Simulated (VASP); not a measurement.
Here is a VASP 6.6.1 calculation.

File INCAR:

```
  ALGO = Normal
  EDIFF = 1E-6
  ENCUT = 520
  GGA = PS
  ISIF = 2
  ISMEAR = -1
  LASPH = T
  LCHARG = F
  LREAL = F
  LWAVE = F
  NBANDS = 21
  NELM = 60
  PREC = Accurate
  SIGMA = 0.1
```

File KPOINTS:

```
k-points
0
Gamma
  18 18 18
```

File POSCAR:

```
Ru
1.0
   -2.2653935797      2.2653935797      1.2580465309
    2.2653935797     -2.2653935797      1.2580465309
    2.2653935797      2.2653935797     -1.2580465309
Ru
2
Direct
   -0.3750000000     -0.1250000000     -0.2500000000
    0.3750000000      0.1250000000      0.2500000000
```

Potentials or basis: VASP PAW PBE potentials, release 64 (Ru_pv).

Launch:

```console
$ cat potpaw_PBE.64/Ru_pv/POTCAR > POTCAR
$ mpirun -np 1 vasp_std > vasp.out
```

(1) Estimate the band gap on the k mesh.

(2) Estimate the pressure.

## Answers

(1) zero (bands 14 and 15 overlap by 2.00 eV).

(2) 52.7 GPa.

Caveat: the cell stands under pressure; the PAW data sets were made with another functional, which shifts forces and pressure a little.

Time and hardware: the PBEsol single point behind this (2 atoms in its input) took 5.2 min of wall time on one MPI rank of Intel Xeon Platinum 8375C (Ice Lake). The host was shared, so the time is rough.
